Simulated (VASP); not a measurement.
# AlFe3B (P-1) in VASP: single point with LDA

Aim: the single point of AlFe3B with LDA.

All numbers are computed with VASP 6.6.1; they aren't measurements. Logs are shortened: lines on timing, memory, paths and dates and some standing lists are left out, and cuts for length are marked.

## Step 1: The cell of the first run

The typed cell holds 5 atoms: a = 3.699 Å, b = 3.998 Å, c = 3.794 Å, α = 86.71°, β = 95.50°, γ = 95.64°.

## Step 2: Single point, LDA, collinear spin

The input, INCAR:

```
SYSTEM = AlFe3B
ALGO = Normal ; EDIFF = 1E-6
ENCUT = 600 ; GGA = CA
GGA_COMPAT = .False. ; ISIF = 2
ISMEAR = 0 ; ISPIN = 2
LASPH = .True. ; LCHARG = .False.
LMAXMIX = 4 ; LORBIT = 11
LREAL = .False. ; LWAVE = .False.
MAGMOM = -0.13 1.53 1.53 1.53 -0.12 ; NBANDS = 27
NELM = 200 ; PREC = Accurate
SIGMA = 0.1
```

The input, KPOINTS:

```
k-points
0
Gamma
  3 3 3
  0 0 0
```

The input, POSCAR:

```
AlFe3B
1.0
    3.6901808229     -0.1866875753     -0.1771098651
   -0.1866875753      3.9924184574      0.1075108496
   -0.1771098651      0.1075108496      3.7885838964
Al Fe B
1 3 1
Direct
    0.5000000000      0.5000000000      0.5000000000
    0.5000000000      0.0000000000      0.0000000000
    0.0000000000      0.5000000000      0.0000000000
    0.0000000000      0.0000000000      0.5000000000
    0.0000000000      0.0000000000      0.0000000000
```

Potentials or basis: VASP PAW LDA potentials, release 64 (Al, Fe, B).

On the command line:

```console
cat potpaw_LDA.64/Al/POTCAR potpaw_LDA.64/Fe/POTCAR potpaw_LDA.64/B/POTCAR > POTCAR
mpirun -np 1 vasp_std > vasp.out
```

OUTCAR:

```text
SYSTEM = AlFe3B
   EDIFF = 1E-6
   ENCUT = 600
   GGA = CA
   ISIF = 2
   ISMEAR = 0
   ISPIN = 2
   LASPH = .True.
   LORBIT = 11
   LREAL = .False.
   NELM = 200
   PREC = Accurate

 ion  position               nearest neighbor table
   1  0.500  0.500  0.500-   3 2.52   3 2.52   4 2.59   4 2.59   2 2.68   2 2.68   3 2.77   3 2.77
                             2 2.83   2 2.83   4 2.85   4 2.85
   2  0.500  0.000  0.000-   5 1.85   5 1.85   4 2.52   4 2.52   3 2.59   3 2.59   1 2.68   1 2.68
                             4 2.77   4 2.77   1 2.83   1 2.83   3 2.85   3 2.85
   3  0.000  0.500  0.000-   5 2.00   5 2.00   1 2.52   1 2.52   2 2.59   2 2.59   4 2.68   4 2.68
                             1 2.77   1 2.77   4 2.83   4 2.83   2 2.85   2 2.85
   4  0.000  0.000  0.500-   5 1.90   5 1.90   2 2.52   2 2.52   1 2.59   1 2.59   3 2.68   3 2.68
                             2 2.77   2 2.77   3 2.83   3 2.83   1 2.85   1 2.85
   5  0.000  0.000  0.000-   2 1.85   2 1.85   4 1.90   4 1.90   3 2.00   3 2.00

  LATTYP: Found a triclinic cell.
 ALAT       =     5.0389166680
 B/A-ratio  =     0.7341146254
 C/A-ratio  =     1.0621144055
 COS(alpha) =     0.0054882343
 COS(beta)  =     0.5056154741
 COS(gamma) =     0.6619763354

  Lattice vectors:

 A1 = (  -3.5130709578,   0.0791767257,  -3.6114740313)
 A2 = (  -3.6901808229,   0.1866875753,   0.1771098651)
 A3 = (  -0.0095777102,   3.8849076078,  -3.6810730468)

Analysis of symmetry for initial positions (statically):
=====================================================================
 Subroutine PRICEL returns:
 Original cell was already a primitive cell.

 Routine SETGRP: Setting up the symmetry group for a
 triclinic supercell.

 Subroutine GETGRP returns: Found  2 space group operations
 (whereof  2 operations were pure point group operations)
 out of a pool of  2 trial point group operations.

The static configuration has the point symmetry S_2 .

Analysis of symmetry for dynamics (positions and initial velocities):
=====================================================================
 Subroutine PRICEL returns:
 Original cell was already a primitive cell.

 Routine SETGRP: Setting up the symmetry group for a
 triclinic supercell.

 Subroutine GETGRP returns: Found  2 space group operations
 (whereof  2 operations were pure point group operations)
 out of a pool of  2 trial point group operations.

The dynamic configuration has the point symmetry S_2 .

Analysis of structural, dynamic, and magnetic symmetry:
=====================================================================
 Subroutine PRICEL returns:
 Original cell was already a primitive cell.

 Routine SETGRP: Setting up the symmetry group for a
 triclinic supercell.

 Subroutine GETGRP returns: Found  2 space group operations
 (whereof  2 operations were pure point group operations)
 out of a pool of  2 trial point group operations.

The overall configuration has the point symmetry S_2 .

 Subroutine INISYM returns: Found  2 space group operations
 (whereof  2 operations are pure point group operations),
 and found     1 'primitive' translations

----------------------------------------------------------------------------------------

                                     Primitive cell

  volume of cell :      55.5234

  direct lattice vectors                    reciprocal lattice vectors
     3.690180823 -0.186687575 -0.177109865     0.272210394  0.012395494  0.012373620
    -0.186687575  3.992418457  0.107510850     0.012395494  0.251230745 -0.006549853
    -0.177109865  0.107510850  3.788583896     0.012373620 -0.006549853  0.264715181

  length of vectors
     3.699142422  3.998226603  3.794244909     0.272773263  0.251621613  0.265085145

  position of ions in fractional coordinates (direct lattice)
     0.500000000  0.500000000  0.500000000
     0.500000000  1.000000000  0.000000000
     1.000000000  0.500000000  0.000000000
     0.000000000  0.000000000  0.500000000
     0.000000000  0.000000000  0.000000000

  ion indices of the primitive-cell ions
   primitive index   ion index
                 1           1
                 2           2
                 3           3
                 4           4
                 5           5

----------------------------------------------------------------------------------------

 KPOINTS: k-points

Automatic generation of k-mesh.
 Grid dimensions read from file:
 generate k-points for:    3    3    3

 Generating k-lattice:

  Cartesian coordinates                     Fractional coordinates (reciprocal lattice)
     0.090736798  0.004131831  0.004124540     0.333333333 -0.000000000  0.000000000
     0.004131831  0.083743582 -0.002183284    -0.000000000  0.333333333  0.000000000
     0.004124540 -0.002183284  0.088238394     0.000000000 -0.000000000  0.333333333

  Length of vectors
     0.090924421  0.083873871  0.088361715

  Shift w.r.t. Gamma in fractional coordinates (k-lattice)
     0.000000000  0.000000000  0.000000000

 Subroutine IBZKPT returns following result:
 ===========================================

 Found     14 irreducible k-points:

 Following reciprocal coordinates:
            Coordinates               Weight
  0.000000  0.000000  0.000000      1.000000
  0.333333  0.000000  0.000000      2.000000
  0.000000  0.333333  0.000000      2.000000
  0.333333  0.333333  0.000000      2.000000
 -0.333333  0.333333 -0.000000      2.000000
  0.000000  0.000000  0.333333      2.000000
  0.333333  0.000000  0.333333      2.000000
 -0.333333 -0.000000  0.333333      2.000000
  0.000000  0.333333  0.333333      2.000000
  0.333333  0.333333  0.333333      2.000000
 -0.333333  0.333333  0.333333      2.000000
  0.000000 -0.333333  0.333333      2.000000
  0.333333 -0.333333  0.333333      2.000000
 -0.333333 -0.333333  0.333333      2.000000
   k-points           NKPTS =     14   k-points in BZ     NKDIM =     14   number of bands    NBANDS=     27
   number of dos      NEDOS =    301   number of ions     NIONS =      5
   total plane-waves  NPLWV =  28800
   dimension x,y,z NGX =    30 NGY =   32 NGZ =   30
   dimension x,y,z NGXF=    60 NGYF=   64 NGZF=   60
   ions per type =               1   3   1
   NGX,Y,Z   is equivalent  to a cutoff of  13.48, 13.31, 13.14 a.u.
   NGXF,Y,Z  is equivalent  to a cutoff of  26.97, 26.61, 26.29 a.u.
 SYSTEM =  AlFe3B
   PREC   = accura    normal or accurate (medium, high low for compatibility)
   ISTART =      0    job   : 0-new  1-cont  2-samecut
   ICHARG =      2    charge: 1-file 2-atom 10-const
   ISPIN  =      2    spin polarized calculation?
   LNONCOLLINEAR =      F non collinear calculations
   LSORBIT =      F    spin-orbit coupling
   LASPH  =      T    aspherical Exc in radial PAW
   ENCUT  =  600.0 eV  44.10 Ry    6.64 a.u.   7.39  7.99  7.58*2*pi/ulx,y,z
   NELM   =    200;   NELMIN=  2; NELMDL= -5     # of ELM steps
   EDIFF  = 0.1E-05   stopping-criterion for ELM
   LREAL  =      F    real-space projection
   EDIFFG = 0.1E-04   stopping-criterion for IOM
   NSW    =      0    number of steps for IOM
   IBRION =     -1    ionic relax: 0-MD 1-quasi-New 2-CG
   NFREE  =      0    steps in history (QN), initial steepest desc. (CG)
   ISIF   =      2    stress and relaxation
   ISYM   =      2    0-nonsym 1-usesym 2-fastsym
   POTIM  = 0.5000    time-step for ionic-motion
   TEBEG  =    0.0;   TEEND  =   0.0 temperature during run
   PSTRESS=    0.0 pullay stress
   NELECT =      30.0000    total number of electrons
   NUPDOWN=      -1.0000    fix difference up-down
   EMIN   =  10.00;   EMAX   =-10.00  energy-range for DOS
   EFERMI =   0.00;   METHOD = LEGACY
   ISMEAR =     0;   SIGMA  =   0.10  broadening in eV -4-tet -1-fermi 0-gaus
   EFERMI_NEDOS =   21; number of points for ismear=-14 and -15
   IALGO  =     38    algorithm
   IMIX   =      4    mixing-type and parameters
     AMIX     =   0.40;   BMIX     =  1.00
     AMIX_MAG =   1.60;   BMIX_MAG =  1.00
  volume/ion in A,a.u.               =      11.10        74.94
  Fermi-wavevector in a.u.,A,eV,Ry     =   1.333388  2.519738 24.190114  1.777923
  Thomas-Fermi vector in A             =   2.462250
   LORBIT       =     11    0 simple, 1 ext, 2 COOP (PROOUT), +10 PAW based schemes
   GGA     = CA    functional components
   LHFCALC =     F    Hartree Fock is set to
   AEXX    =    0.0000 exact exchange contribution
   IVDW    =     0    specifies the selected vdW correction
   LEPSILON=     F    determine dielectric tensor
   LRPA    =     F    only Hartree local field effects (RPA)
 spin polarized calculation
 Gauss-broadening in eV      SIGMA  =   0.10
  energy-cutoff  :      600.00
  volume of cell :       55.52
 maximum number of plane-waves:      1861
 NGX is ok and might be reduce to    30

 number of electron      30.0000017 magnetization       3.8211398

 Free energy of the ion-electron system (eV)
  ---------------------------------------------------
  ext. energy  EPLUGINS =         0.00000000
  ---------------------------------------------------
  free energy    TOTEN  =       -39.89892143 eV

  energy without entropy =      -39.87188925  energy(sigma->0) =      -39.88540534

 E-fermi :   6.4434     XC(G=0): -12.5002

 val. band max:        6.4288514385   @ k =   0.3333  -0.3333   0.3333
 cond. band min:       6.4589412041   @ k =   0.3333   0.3333   0.0000
 fundamental gap:      0.0300897655
 Fermi energy:         6.4434227800

 spin component 1

 k-point     1 :       0.0000    0.0000    0.0000
  band No.  band energies     occupation
      1      -4.2529      1.00000
      2      -0.2151      1.00000
      3       2.8550      1.00000
      4       3.0350      1.00000
      5       3.0866      1.00000
      6       3.1410      1.00000
[... 19 lines left out ...]
     26      17.8280      0.00000
     27      18.4789      0.00000

 k-point     2 :       0.3333    0.0000    0.0000
  band No.  band energies     occupation
      1      -3.1732      1.00000
      2      -0.0423      1.00000
      3       1.9648      1.00000
      4       2.7858      1.00000
      5       2.9456      1.00000
      6       3.2583      1.00000
[... 349 lines left out ...]
     26      17.1037      0.00000
     27      18.2226      0.00000

 k-point    14 :      -0.3333   -0.3333    0.3333
  band No.  band energies     occupation
      1      -1.4968      1.00000
      2       0.4408      1.00000
      3       1.1987      1.00000
      4       1.2046      1.00000
      5       1.8073      1.00000
      6       3.1904      1.00000
[... 19 lines left out ...]
     26      17.1094      0.00000
     27      18.0421      0.00000
 Fermi energy:         6.4434227800

 spin component 2

 k-point     1 :       0.0000    0.0000    0.0000
  band No.  band energies     occupation
      1      -4.1682      1.00000
      2       0.0739      1.00000
      3       3.7905      1.00000
      4       3.8896      1.00000
      5       3.9565      1.00000
      6       4.0601      1.00000
[... 19 lines left out ...]
     26      18.0914      0.00000
     27      18.7236      0.00000

 k-point     2 :       0.3333    0.0000    0.0000
  band No.  band energies     occupation
      1      -3.0822      1.00000
      2       0.0979      1.00000
      3       2.3386      1.00000
      4       3.3635      1.00000
      5       3.5580      1.00000
      6       3.9480      1.00000
[... 352 lines left out ...]
 k-point    14 :      -0.3333   -0.3333    0.3333
  band No.  band energies     occupation
      1      -1.3787      1.00000
      2       0.6510      1.00000
      3       1.5555      1.00000
      4       1.5765      1.00000
      5       2.2528      1.00000
      6       3.7571      1.00000
[... 19 lines left out ...]
     26      17.2939      0.00000
     27      18.1633      0.00000

------------------------ aborting loop because EDIFF is reached ----------------------------------------

  FORCE on cell =-STRESS in cart. coord.  units (eV):
  Direction    XX          YY          ZZ          XY          YZ          ZX
  --------------------------------------------------------------------------------------
  -------------------------------------------------------------------------------------
  Total        0.5819297     -7.9683567     -2.7737118      1.7014797     -1.0444639      2.3556392
  in kB       16.7920926   -229.9339445    -80.0378961     49.0976934    -30.1389263     67.9740410
  external PRESSURE =     -97.7265826 kB  Pullay stress =       0.0000000 kB

 VOLUME and BASIS-vectors are now :
 -----------------------------------------------------------------------------
  energy-cutoff  :      600.00
  volume of cell :       55.52
      direct lattice vectors                 reciprocal lattice vectors
     3.690180823 -0.186687575 -0.177109865     0.272210394  0.012395494  0.012373620
    -0.186687575  3.992418457  0.107510850     0.012395494  0.251230745 -0.006549853
    -0.177109865  0.107510850  3.788583896     0.012373620 -0.006549853  0.264715181

 POSITION                                       TOTAL-FORCE (eV/Angst)
 -----------------------------------------------------------------------------------
      1.66319      1.95662      1.85949        -0.000000     -0.000000      0.000000
      1.84509     -0.09334     -0.08855         0.000000      0.000000      0.000000
     -0.09334      1.99621      0.05376        -0.000000      0.000000      0.000000
     -0.08855      0.05376      1.89429         0.000000     -0.000000      0.000000
      0.00000      0.00000      0.00000         0.000000     -0.000000      0.000000
 -----------------------------------------------------------------------------------
    total drift:                                0.000000     -0.000000      0.000000

  FREE ENERGIE OF THE ION-ELECTRON SYSTEM (eV)
  ---------------------------------------------------
  free  energy   TOTEN  =       -39.8989214340 eV

  energy  without entropy=      -39.8718892464  energy(sigma->0) =      -39.88540534

 total charge

# of ion       s       p       d       tot
------------------------------------------
    1        0.400   0.358   0.000   0.759
    2        0.481   0.654   6.468   7.603
    3        0.432   0.559   6.405   7.397
    4        0.461   0.620   6.450   7.531
    5        0.809   1.316   0.000   2.125
--------------------------------------------------
tot          2.583   3.508  19.324  25.416

 magnetization (x)

# of ion       s       p       d       tot
------------------------------------------
    1       -0.013  -0.036   0.000  -0.049
    2       -0.002  -0.017   1.355   1.336
    3        0.002  -0.013   1.463   1.452
    4       -0.003  -0.017   1.238   1.218
    5       -0.014  -0.085   0.000  -0.098
--------------------------------------------------
tot         -0.030  -0.168   4.056   3.859
```

Wall time 77 s (1 thread of Intel Xeon (Emerald Rapids), shared host); peak memory 0.18 GiB.

Results:

```yaml
Free_energy: -39.8989 eV
Pressure: -9.8 GPa
Net_moment: 3.82 μB per cell
Site_moments: Al -0.05; Fe +1.34, +1.45, +1.22; B -0.10 μB
Valence_electrons_inside_the_program's_atomic_spheres: Al 0.76; Fe 7.60, 7.40, 7.53; B 2.12
```

Levels at points of the mesh, in eV from the Fermi level:
Spin up:
```csv
k point,band 13,band 14,band 15,band 16,band 17,band 18,band 19,band 20,band 21,band 22
"(0.00, 0.00, 0.00)",-1.06,-1.06,-0.84,-0.37,-0.21,-0.02,0.25,4.14,4.35,4.77
```
Spin down:
```csv
k point,band 9,band 10,band 11,band 12,band 13,band 14,band 15,band 16,band 17,band 18
"(0.00, 0.00, 0.00)",-1.58,-1.03,-0.54,-0.11,0.16,0.22,0.42,1.03,1.10,1.20
```

Caveat: the k points lie up to 0.57 Å⁻¹ apart.
